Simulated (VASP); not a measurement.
# InSb2N3 (Immm) in VASP: notebook

Aim: see how the results for InSb2N3 move with the level of theory and the settings. Levels: PBEsol, r2SCAN+rVV10. Tasks: single point.

Program: VASP 6.6.1. These are calculated values, not measurements. Logs are shortened: lines on timing, memory, paths and dates and some standing lists are left out, and cuts for length are marked.

**1. The cell of the first run**

It takes space group Immm (No. 71, orthorhombic). Conventional cell: a = 3.435 Å, b = 4.884 Å, c = 10.207 Å, α = 90.00°, β = 90.00°, γ = 90.00°. In (site symmetry mmm) has 6 N at 2.34 to 2.44 Å within 3.1 Å. Sb (site symmetry mm2) has 6 N at 2.39 to 2.52 Å within 3.2 Å. N (site symmetry mmm) has 4 Sb at 2.39 Å and 2 In at 2.44 Å within 3.2 Å. N (site symmetry mm2) has 2 In at 2.34 Å and 4 Sb at 2.44 to 2.52 Å and 1 N at 3.18 Å within 3.2 Å.

**2. Single point, PBEsol**

INCAR

```
SYSTEM = InSb2N3
PREC = Accurate
ENCUT = 600
EDIFF = 1E-6
ISMEAR = -1
SIGMA = 0.03
LREAL = .FALSE.
LASPH = .TRUE.
NELM = 120
ALGO = Normal
ISIF = 2
LWAVE = .FALSE.
LCHARG = .TRUE.
GGA = PS
LELF = .TRUE.
LVHAR = .TRUE.
NBANDS = 28
GGA_COMPAT = .FALSE.
```

KPOINTS

```
regular mesh
0
G
  6 6 6
  0 0 0
```

POSCAR

```
InSb2N3
1.0
   -1.7174750682      2.4418267995      5.1035561958
    1.7174750682     -2.4418267995      5.1035561958
    1.7174750682      2.4418267995     -5.1035561958
In Sb N
1 2 3
Direct
    0.0000000000      0.0000000000      0.0000000000
    0.6633317979      0.6633317979      0.0000000000
    0.3366682021      0.3366682021      0.0000000000
    0.5000000000      0.0000000000      0.5000000000
    0.1559926655      0.6559926655      0.5000000000
    0.8440073345      0.3440073345      0.5000000000
```

Potentials or basis: VASP PAW PBE potentials, release 64 (In_d, Sb, N).

On the command line:

```sh
$ cat potpaw_PBE.64/In_d/POTCAR potpaw_PBE.64/Sb/POTCAR potpaw_PBE.64/N/POTCAR > POTCAR
$ mpirun -np 1 vasp_std > vasp.out
```

OUTCAR:

```text
SYSTEM = InSb2N3
   PREC = Accurate
   ENCUT = 600
   EDIFF = 1E-6
   ISMEAR = -1
   LREAL = .FALSE.
   LASPH = .TRUE.
   NELM = 120
   ISIF = 2
   GGA = PS

 ion  position               nearest neighbor table
   1  0.000  0.000  0.000-   5 2.34   6 2.34   5 2.34   6 2.34   4 2.44   4 2.44   2 3.42   2 3.42
                             2 3.42   3 3.42   3 3.42   3 3.42   2 3.42   3 3.42   3 3.44   2 3.44
   2  0.663  0.663  0.000-   4 2.39   4 2.39   5 2.44   5 2.44   6 2.52   6 2.52   3 3.33   1 3.42
                             1 3.42   1 3.42   1 3.42   1 3.44   3 3.47   3 3.47   3 3.47   3 3.47
   3  0.337  0.337  0.000-   4 2.39   4 2.39   6 2.44   6 2.44   5 2.52   5 2.52   2 3.33   1 3.42
                             1 3.42   1 3.42   1 3.42   1 3.44   2 3.47   2 3.47   2 3.47   2 3.47
   4  0.500  0.000  0.500-   2 2.39   3 2.39   2 2.39   3 2.39   1 2.44   1 2.44
   5  0.156  0.656  0.500-   1 2.34   1 2.34   2 2.44   2 2.44   3 2.52   3 2.52
   6  0.844  0.344  0.500-   1 2.34   1 2.34   3 2.44   3 2.44   2 2.52   2 2.52

  LATTYP: Found a body centered orthorhombic cell.
 ALAT       =     3.4349501364
 B/A-ratio  =     1.4217538552
 C/A-ratio  =     2.9715460156

  Lattice vectors:

 A1 = (  -1.7174750682,   2.4418267995,   5.1035561958)
 A2 = (   1.7174750682,  -2.4418267995,   5.1035561958)
 A3 = (   1.7174750682,   2.4418267995,  -5.1035561958)

Analysis of symmetry for initial positions (statically):
=====================================================================
 Subroutine PRICEL returns:
 Original cell was already a primitive cell.

 Routine SETGRP: Setting up the symmetry group for a
 body centered orthorhombic supercell.

 Subroutine GETGRP returns: Found  8 space group operations
 (whereof  8 operations were pure point group operations)
 out of a pool of  8 trial point group operations.

The static configuration has the point symmetry D_2h.

Analysis of symmetry for dynamics (positions and initial velocities):
=====================================================================
 Subroutine PRICEL returns:
 Original cell was already a primitive cell.

 Routine SETGRP: Setting up the symmetry group for a
 body centered orthorhombic supercell.

 Subroutine GETGRP returns: Found  8 space group operations
 (whereof  8 operations were pure point group operations)
 out of a pool of  8 trial point group operations.

The dynamic configuration has the point symmetry D_2h.

 Subroutine INISYM returns: Found  8 space group operations
 (whereof  8 operations are pure point group operations),
 and found     1 'primitive' translations

----------------------------------------------------------------------------------------

                                     Primitive cell

  volume of cell :      85.6127

  direct lattice vectors                    reciprocal lattice vectors
    -1.717475068  2.441826799  5.103556196     0.000000000  0.204764728  0.097970901
     1.717475068 -2.441826799  5.103556196     0.291125041  0.000000000  0.097970901
     1.717475068  2.441826799 -5.103556196     0.291125041  0.204764728  0.000000000

  length of vectors
     5.912573431  5.912573431  5.912573431     0.226995355  0.307167848  0.355924688

  position of ions in fractional coordinates (direct lattice)
     0.000000000  0.000000000  0.000000000
     0.663331798  0.663331798  0.000000000
     0.336668202  0.336668202  0.000000000
     0.500000000  0.000000000  0.500000000
     0.155992666  0.655992666  0.500000000
     0.844007334  0.344007334  0.500000000

  ion indices of the primitive-cell ions
   primitive index   ion index
                 1           1
                 2           2
                 3           3
                 4           4
                 5           5
                 6           6

----------------------------------------------------------------------------------------

 KPOINTS: regular mesh

Automatic generation of k-mesh.
 Grid dimensions read from file:
 generate k-points for:    6    6    6

 Generating k-lattice:

  Cartesian coordinates                     Fractional coordinates (reciprocal lattice)
     0.000000000  0.034127455  0.016328484     0.166666667 -0.000000000  0.000000000
     0.048520840  0.000000000  0.016328484     0.000000000  0.166666667  0.000000000
     0.048520840  0.034127455  0.000000000     0.000000000 -0.000000000  0.166666667

  Length of vectors
     0.037832559  0.051194641  0.059320781

  Shift w.r.t. Gamma in fractional coordinates (k-lattice)
     0.000000000  0.000000000  0.000000000

 Subroutine IBZKPT returns following result:
 ===========================================

 Found     46 irreducible k-points:

 Following reciprocal coordinates:
            Coordinates               Weight
  0.000000  0.000000  0.000000      1.000000
  0.166667 -0.000000  0.000000      4.000000
  0.333333  0.000000  0.000000      4.000000
  0.500000  0.000000  0.000000      2.000000
 -0.000000  0.166667  0.000000      4.000000
  0.166667  0.166667  0.000000      8.000000
[... 16 lines left out ...]
 -0.166667  0.166667  0.166667      2.000000
  0.166667  0.333333  0.166667      4.000000
 [... further k-points ...]
   k-points           NKPTS =     46   k-points in BZ     NKDIM =     46   number of bands    NBANDS=     28
   number of dos      NEDOS =    301   number of ions     NIONS =      6
   total plane-waves  NPLWV = 110592
   dimension x,y,z NGX =    48 NGY =   48 NGZ =   48
   dimension x,y,z NGXF=    96 NGYF=   96 NGZF=   96
   ions per type =               1   2   3
   NGX,Y,Z   is equivalent  to a cutoff of  13.50, 13.50, 13.50 a.u.
   NGXF,Y,Z  is equivalent  to a cutoff of  26.99, 26.99, 26.99 a.u.
 SYSTEM =  InSb2N3
   PREC   = accura    normal or accurate (medium, high low for compatibility)
   ISTART =      0    job   : 0-new  1-cont  2-samecut
   ICHARG =      2    charge: 1-file 2-atom 10-const
   ISPIN  =      1    spin polarized calculation?
   LNONCOLLINEAR =      F non collinear calculations
   LSORBIT =      F    spin-orbit coupling
   LASPH  =      T    aspherical Exc in radial PAW
   ENCUT  =  600.0 eV  44.10 Ry    6.64 a.u.  11.81 11.81 11.81*2*pi/ulx,y,z
   NELM   =    120;   NELMIN=  2; NELMDL= -5     # of ELM steps
   EDIFF  = 0.1E-05   stopping-criterion for ELM
   LREAL  =      F    real-space projection
   EDIFFG = 0.1E-04   stopping-criterion for IOM
   NSW    =      0    number of steps for IOM
   IBRION =     -1    ionic relax: 0-MD 1-quasi-New 2-CG
   NFREE  =      0    steps in history (QN), initial steepest desc. (CG)
   ISIF   =      2    stress and relaxation
   ISYM   =      2    0-nonsym 1-usesym 2-fastsym
   POTIM  = 0.5000    time-step for ionic-motion
   TEBEG  =    0.0;   TEEND  =   0.0 temperature during run
   PSTRESS=    0.0 pullay stress
   NELECT =      38.0000    total number of electrons
   NUPDOWN=      -1.0000    fix difference up-down
   EMIN   =  10.00;   EMAX   =-10.00  energy-range for DOS
   EFERMI =   0.00;   METHOD = LEGACY
   ISMEAR =    -1;   SIGMA  =   0.03  broadening in eV -4-tet -1-fermi 0-gaus
   EFERMI_NEDOS =   21; number of points for ismear=-14 and -15
   IALGO  =     38    algorithm
   IMIX   =      4    mixing-type and parameters
     AMIX     =   0.40;   BMIX     =  1.00
     AMIX_MAG =   1.60;   BMIX_MAG =  1.00
  volume/ion in A,a.u.               =      14.27        96.29
  Fermi-wavevector in a.u.,A,eV,Ry     =   1.248792  2.359874 21.218020  1.559480
  Thomas-Fermi vector in A             =   2.382862
   LORBIT       =      0    0 simple, 1 ext, 2 COOP (PROOUT), +10 PAW based schemes
   GGA     = PS    functional components
   LHFCALC =     F    Hartree Fock is set to
   AEXX    =    0.0000 exact exchange contribution
   IVDW    =     0    specifies the selected vdW correction
   LEPSILON=     F    determine dielectric tensor
   LRPA    =     F    only Hartree local field effects (RPA)
 non-spin polarized calculation
  energy-cutoff  :      600.00
  volume of cell :       85.61
 maximum number of plane-waves:      2875
   NGX = 23   NGY = 23   NGZ = 23

 number of electron      38.0000003 magnetization

 Free energy of the ion-electron system (eV)
  ---------------------------------------------------
  ext. energy  EPLUGINS =         0.00000000
  ---------------------------------------------------
  free energy    TOTEN  =       -34.46732218 eV

  energy without entropy =      -34.46255012  energy(sigma->0) =      -34.46493615

 E-fermi :   9.9137     XC(G=0): -11.6365

 val. band max:        9.9121846690   @ k =  -0.3333   0.3333   0.3333
 cond. band min:       9.9362959057   @ k =  -0.3333   0.3333   0.0000
 fundamental gap:      0.0241112367
 Fermi energy:         9.9136870100

 k-point     1 :       0.0000    0.0000    0.0000
  band No.  band energies     occupation
      1      -7.1824      2.00000
      2      -5.8570      2.00000
      3      -4.8760      2.00000
      4      -4.8233      2.00000
      5      -4.8034      2.00000
      6      -4.7134      2.00000
[... 20 lines left out ...]
     27      17.2060      0.00000
     28      17.8663      0.00000

 k-point     2 :       0.1667   -0.0000    0.0000
  band No.  band energies     occupation
      1      -7.0221      2.00000
      2      -5.8213      2.00000
      3      -4.8776      2.00000
      4      -4.8359      2.00000
      5      -4.8024      2.00000
      6      -4.7163      2.00000
[... 20 lines left out ...]
     27      16.4686      0.00000
     28      16.8570      0.00000

 k-point     3 :       0.3333    0.0000    0.0000
  band No.  band energies     occupation
      1      -6.5780      2.00000
      2      -5.7764      2.00000
      3      -4.8854      2.00000
      4      -4.8565      2.00000
      5      -4.8004      2.00000
      6      -4.7219      2.00000
[... 616 lines left out ...]
      3      -5.5002      2.00000
      4      -4.8167      2.00000
      5      -4.7918      2.00000
      6      -4.7041      2.00000
[... 20 lines left out ...]
     27      14.8572      0.00000
     28      17.1674      0.00000

 k-point    24 :       0.1667    0.3333    0.1667
  band No.  band energies     occupation
      1      -5.9430      2.00000
      2      -5.2358      2.00000
      3      -4.9180      2.00000
      4      -4.8124      2.00000
      5      -4.6705      2.00000
      6      -4.6569      2.00000
[... 20 lines left out ...]
     27      15.5403      0.00000
     28      15.9549      0.00000

 [... further k-points ...]

------------------------ aborting loop because EDIFF is reached ----------------------------------------

  FORCE on cell =-STRESS in cart. coord.  units (eV):
  Direction    XX          YY          ZZ          XY          YZ          ZX
  --------------------------------------------------------------------------------------
  -------------------------------------------------------------------------------------
  Total       -0.2037741     -0.2437972     -0.2246657      0.0000000      0.0000000      0.0000000
  in kB       -3.8134801     -4.5624809     -4.2044495      0.0000000      0.0000000      0.0000000
  external PRESSURE =      -4.1934701 kB  Pullay stress =       0.0000000 kB

 VOLUME and BASIS-vectors are now :
 -----------------------------------------------------------------------------
  energy-cutoff  :      600.00
  volume of cell :       85.61
      direct lattice vectors                 reciprocal lattice vectors
    -1.717475068  2.441826799  5.103556196     0.000000000  0.204764728  0.097970901
     1.717475068 -2.441826799  5.103556196     0.291125041  0.000000000  0.097970901
     1.717475068  2.441826799 -5.103556196     0.291125041  0.204764728  0.000000000

 POSITION                                       TOTAL-FORCE (eV/Angst)
 -----------------------------------------------------------------------------------
      0.00000      0.00000      0.00000         0.000000      0.000000     -0.000000
      0.00000      0.00000      6.77070         0.000000      0.000000      0.001665
      0.00000      0.00000      3.43641        -0.000000     -0.000000     -0.001665
      0.00000      2.44183      0.00000         0.000000      0.000000     -0.000000
      1.71748      0.00000      1.59223        -0.000000     -0.000000      0.039244
      0.00000      2.44183      3.51132         0.000000      0.000000     -0.039244
 -----------------------------------------------------------------------------------
    total drift:                               -0.000000      0.000000      0.000000

  FREE ENERGIE OF THE ION-ELECTRON SYSTEM (eV)
  ---------------------------------------------------
  free  energy   TOTEN  =       -34.4673221839 eV

  energy  without entropy=      -34.4625501246  energy(sigma->0) =      -34.46493615
```

Run time: 2.3 min. Hardware: 1 thread of Oxide Virtual Turin-like, shared host; peak memory 0.37 GiB.

What came out:

| Quantity | Value |
| --- | --- |
| Free energy | -34.4673 eV |
| Pressure | -0.4 GPa |
| Largest force | 0.039 eV/Å |
| Band gap on the k mesh | zero (bands 19 and 20 overlap by 0.76 eV) |

Forces on the atoms (eV/Å):
```
In   0.000  0.000  0.000
Sb   0.000  0.000  0.002
Sb   0.000  0.000 -0.002
N    0.000  0.000  0.000
N    0.000  0.000  0.039
N    0.000  0.000 -0.039
```

Caveat: semilocal functionals underestimate gaps, and a narrow one can read as zero; the PAW data sets were made with another functional, which shifts forces and pressure a little; spin-orbit coupling is left out, which moves the levels of the heavy elements.

**3. Single point, r2SCAN+rVV10**

This run uses another cell than the first one, of 14.38 Å³/atom.

POSCAR

```
InSb2N3
1.0
   -1.7034328202      2.4496313583      5.1675821131
    1.7034328202     -2.4496313583      5.1675821131
    1.7034328202      2.4496313583     -5.1675821131
In Sb N
1 2 3
Direct
    0.0000000000      0.0000000000      0.0000000000
    0.6625089061      0.6625089061      0.0000000000
    0.3374910939      0.3374910939      0.0000000000
    0.5000000000      0.0000000000      0.5000000000
    0.1520805805      0.6520805805      0.5000000000
    0.8479194195      0.3479194195      0.5000000000
```

INCAR.step1

```
  PREC = Accurate
  ENCUT = 660
  ISMEAR = -1
  SIGMA = 0.03
  LREAL = False
  LASPH = True
  NELM = 120
  NBANDS = 28
  GGA = PE
  ALGO = Normal
  EDIFF = 1E-5
  LWAVE = True
  LCHARG = False
  GGA_COMPAT = False
```

INCAR.step2

```
  PREC = Accurate
  ENCUT = 660
  EDIFF = 1E-6
  ISMEAR = -1
  SIGMA = 0.03
  LREAL = False
  LASPH = True
  NELM = 120
  ALGO = Normal
  ISIF = 2
  LWAVE = False
  LCHARG = False
  METAGGA = R2SCAN
  LMIXTAU = True
  LUSE_VDW = True
  IVDW_NL = 2
  BPARAM = 11.95
  CPARAM = 0.0093
  NBANDS = 28
  ISTART = 1
  GGA_COMPAT = False
```

KPOINTS

```
Automatic mesh
0
Gamma
  8 8 8
```

Potentials or basis: VASP PAW PBE potentials, release 64 (In_d, Sb, N).

On the command line:

```sh
$ cat potpaw_PBE.64/In_d/POTCAR potpaw_PBE.64/Sb/POTCAR potpaw_PBE.64/N/POTCAR > POTCAR
$ cp INCAR.step1 INCAR
$ mpirun -np 1 vasp_std > vasp.out
$ cp INCAR.step2 INCAR
$ mpirun -np 1 vasp_std > vasp.out
```

Wall time 33 min (1 thread of Oxide Virtual Turin-like, shared host); peak memory 1 GiB.

The run converged. Its results:

```yaml
Free_energy: -96.5510 eV
Pressure: 0.0 GPa
Largest_force: 0.067 eV/Å
Band_gap_on_the_k_mesh: zero (bands 19 and 20 overlap by 0.41 eV)
```

Forces in eV/Å, atoms in the order of the input:
```
In   0.000  0.000  0.000
Sb   0.000  0.000  0.017
Sb   0.000  0.000 -0.017
N    0.000  0.000  0.000
N    0.000  0.000  0.067
N    0.000  0.000 -0.067
```

Stress tensor (GPa, compression positive):
```
 0.12  0.00  0.00
 0.00 -0.02  0.00
 0.00  0.00  0.03
```

Levels at points of the mesh, in eV from the Fermi level:
| k point | band 17 | band 18 | band 19 | band 20 | band 21 | band 22 |
| --- | --- | --- | --- | --- | --- | --- |
| (0.00, 0.00, 0.00) | -2.76 | -2.74 | -1.32 | -0.19 | 3.64 | 3.80 |
| (0.50, 0.00, 0.00) | -2.11 | -1.04 | -0.19 | -0.17 | 1.74 | 1.91 |
| (0.00, 0.50, 0.00) | -4.26 | -3.63 | -1.42 | 1.30 | 1.68 | 3.33 |
| (0.50, 0.50, 0.00) | -2.36 | -0.61 | -0.55 | -0.07 | 1.58 | 1.65 |
| (0.50, 0.50, 0.50) | -2.62 | -1.82 | -0.10 | 0.35 | 3.32 | 3.42 |

Caveat: semilocal functionals underestimate gaps, and a narrow one can read as zero; the PAW data sets were made with another functional, which shifts forces and pressure a little; spin-orbit coupling is left out, which moves the levels of the heavy elements.

The gap in the log of VASP goes by the Fermi energy; the results here count the filled bands.